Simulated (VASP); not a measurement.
# HfTe2H: single point with PBE+D3(BJ)

HfTe2H, a slab with vacuum:

```
Hf Te H
1.0
     3.86552    0.00000    0.00000
    -1.93276    3.34764    0.00000
     0.00000    0.00000   20.70913
Hf Te H
1 2 1
Cartesian
  0.0000 0.0000 5.8546
  0.0000 2.2318 7.7091
  0.0000 2.2318 4.0000
  -0.9664 3.9056 10.7091
```

```yaml
Program: VASP 6.6.1
Task: single point
Functional: PBE
Dispersion: D3(BJ)
Potentials_or_basis: VASP PAW PBE potentials, release 64 (Hf_pv, Te, H)
Cutoff: 400 eV
k_mesh: 9 × 9 × 1
Occupations: gaussian, width 0.05 eV
Spin: collinear spin
Starting_moments: "[0.0, 0.0, 0.0, 1.0] μB"
Dipole_correction: yes
Further_INCAR_settings: ALGO = Normal; EDIFF = 1e-06; NBANDS = 24; NELMDL = -8
```

```json
{
  "Largest force": "0.047 eV/Å",
  "Band gap on the k mesh": "0.25 eV (least direct gap 0.66 eV)",
  "Net moment": "1.00 μB per cell",
  "Site moments": "Hf +0.01; Te +0.01, +0.00; H +0.38 μB",
  "Valence electrons inside the program's atomic spheres": "Hf 8.16; Te 3.45; H 0.38",
  "Dispersion energy per atom": "-0.242 eV"
}
```

Forces on the atoms (eV/Å):
```
Hf  -0.001 -0.001  0.012
Te  -0.002 -0.001  0.010
Te   0.002  0.001  0.025
H    0.001  0.001 -0.047
```

Levels at points of the mesh, in eV from the valence-band top:
Spin up:
```
           k point  band 10  band 11  band 12  band 13  band 14  band 15
(0.00, 0.00, 0.00)    -0.71    -0.01    -0.01     1.42     3.35     3.36
```
Spin down:
```
           k point  band 8  band 9  band 10  band 11  band 12  band 13  band 14  band 15
(0.00, 0.00, 0.00)   -0.91   -0.91     0.00     0.00     1.27     2.79     3.36     3.36
```

Wall time 13 min on 1 thread of Oxide Virtual Turin-like Processor, with other jobs on the host, peak memory 0.48 GiB.

Caveat: spin-orbit coupling is left out, which moves the levels of the heavy elements.
